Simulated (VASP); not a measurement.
OsBr2: relaxation of cell and atoms with r2SCAN

The system is OsBr2, a slab with vacuum.

```xyz
3
Lattice="3.5547 0.0000 0.0000 -1.7774 3.0785 0.0000 0.0000 0.0000 30.6240" Properties=species:S:1:pos:R:3 pbc="T T T"
Os    0.0000    2.0523    9.0000
Br    1.7774    1.0262   10.6336
Br    1.7774    1.0262    7.3664
```

```yaml
Program: VASP 6.6.1
Task: relaxation of cell and atoms
Functional: r2SCAN
Potentials_or_basis: VASP PAW PBE potentials, release 64 (Os, Br)
Cutoff: 550 eV
k_mesh: 12 × 12 × 1
Occupations: fermi-dirac, width 0.02 eV
Spin: no spin polarisation
Dipole_correction: yes
Further_INCAR_settings: ALGO = Normal; EDIFF = 1e-07; IBRION = 2; EDIFFG = -0.005; NSW = 80; ISIF = 3
```

| Quantity | Value |
| --- | --- |
| Relaxed cell | a = 3.545 Å, b = 3.545 Å, c = 30.624 Å, α = 90.00°, β = 90.00°, γ = 120.00° |
| Space group after relaxing (to 0.1 Å) | P-6m2 (No. 187) |
| Energy gained by relaxing | 0.4 meV/atom |
| Ionic steps | 6 |
| Band gap on the k mesh | zero (bands 11 and 12 overlap by 0.82 eV) |

The path:
```
step  energy change (eV)  largest force (eV/Å)  pressure (GPa)  volume (Å³)
   1              0.0000                0.0857           -0.14       335.13
   2             -0.0009                0.0284            0.06       332.03
   3             -0.0012                0.0092            0.00       333.03
   4             -0.0012                0.0108           -0.01       333.07
   5             -0.0012                0.0084           -0.01       333.15
   6             -0.0012                0.0013            0.00       333.38
```

Final structure:
```
Os Br
1.0
     3.54547    0.00000    0.00000
    -1.77274    3.07047    0.00000
     0.00000    0.00000   30.62400
Os Br
1 2
Direct
  0.33333 0.66667 0.29389
  0.66667 0.33333 0.34708
  0.66667 0.33333 0.24069
```

Levels at points of the mesh, in eV from the Fermi level:
```
           k point  band 8  band 9  band 10  band 11  band 12  band 13  band 14  band 15
(0.00, 0.00, 0.00)   -4.21   -2.10    -0.16    -0.16    -0.04    -0.04     1.94     3.98
(0.50, 0.00, 0.00)   -4.39   -2.37    -0.27    -0.21     0.87     1.05     2.72     5.54
```

It took 39 min on 1 thread of Intel(R) Xeon(R) 6975P-C (Granite Rapids), on a shared host, peak memory 0.64 GiB.

Caveat: the PAW data sets were made with another functional, which shifts forces and pressure a little; spin-orbit coupling is left out, which moves the levels of the heavy elements.
